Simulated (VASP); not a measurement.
Set up this calculation in VASP 6.6.1, as the native input.

| Property | Result |
| --- | --- |
| Task | single point |
| Functional | r2SCAN |
| Potentials or basis | VASP PAW PBE potentials, release 64 (Ca_sv, Se) |
| Cutoff | 520 eV |
| k mesh | 8 × 8 × 8 |
| Occupations | gaussian, width 0.01 eV |
| Spin | no spin polarisation |
| Dipole correction | no |
| Further INCAR settings | ALGO = Normal; EDIFF = 1e-06; NBANDS = 15 |

The system is CaSe.

```xyz
2
Lattice="0.0000 2.9230 2.9827 2.9230 0.0000 2.9827 2.9230 2.9230 0.0000" Properties=species:S:1:pos:R:3 pbc="T T T"
Ca    0.0000    0.0000    0.0000
Se    2.9230    2.9230    2.9827
```

This cell differs from its parent crystal: epitaxial xy strain -1.5%.

These files were run (other wordings do the same):

POSCAR

```
CaSe
1.0
    0.0000000000      2.9230220822      2.9826959254
    2.9230220822      0.0000000000      2.9826959254
    2.9230220822      2.9230220822      0.0000000000
Ca Se
1 1
Direct
    0.0000000000      0.0000000000      0.0000000000
    0.5000000000      0.5000000000      0.5000000000
```

INCAR.step1

```
ALGO     = Normal         # electronic algorithm
EDIFF    = 1E-4           # SCF threshold, eV
ENCUT    = 520            # plane-wave cutoff, eV
GGA      = PE             # functional
ISMEAR   = 0              # smearing method
LASPH    = True           # aspherical terms in the spheres
LCHARG   = False          # write CHGCAR
LREAL    = False          # projectors in reciprocal space
LWAVE    = True           # write WAVECAR
NBANDS   = 15             # bands
NELM     = 80             # most SCF steps
PREC     = Accurate       # precision mode
SIGMA    = 0.01           # smearing width, eV
```

INCAR.step2

```
ALGO     = Normal         # electronic algorithm
EDIFF    = 1E-6           # SCF threshold, eV
ENCUT    = 520            # plane-wave cutoff, eV
ISIF     = 2              # what is computed and relaxed
ISMEAR   = 0              # smearing method
ISTART   = 1            
LASPH    = True           # aspherical terms in the spheres
LCHARG   = True           # write CHGCAR
LELF     = True           # ELF
LMIXTAU  = True         
LREAL    = False          # projectors in reciprocal space
LVHAR    = True         
LWAVE    = False          # write WAVECAR
METAGGA  = R2SCAN         # meta-GGA
NBANDS   = 15             # bands
NELM     = 80             # most SCF steps
PREC     = Accurate       # precision mode
SIGMA    = 0.01           # smearing width, eV
```

KPOINTS

```
k-points
0
Gamma
  8 8 8
```

Potentials or basis: VASP PAW PBE potentials, release 64 (Ca_sv, Se).

Command:

```sh
$ cat potpaw_PBE.64/Ca_sv/POTCAR potpaw_PBE.64/Se/POTCAR > POTCAR
$ cp INCAR.step1 INCAR
$ mpirun -np 1 vasp_std > vasp.out
$ cp INCAR.step2 INCAR
$ mpirun -np 1 vasp_std > vasp.out
```

It gave:

```
Pressure               : 1.7 GPa
Band gap on the k mesh : 2.45 eV (least direct gap 3.38 eV)
```

Caveat: the cell differs from its parent crystal (epitaxial xy strain -1.5%); the PAW data sets were made with another functional, which shifts forces and pressure a little.

Wall time 3.3 min on 1 thread of Oxide Virtual Turin-like Processor (shared host), peak memory 0.18 GiB.
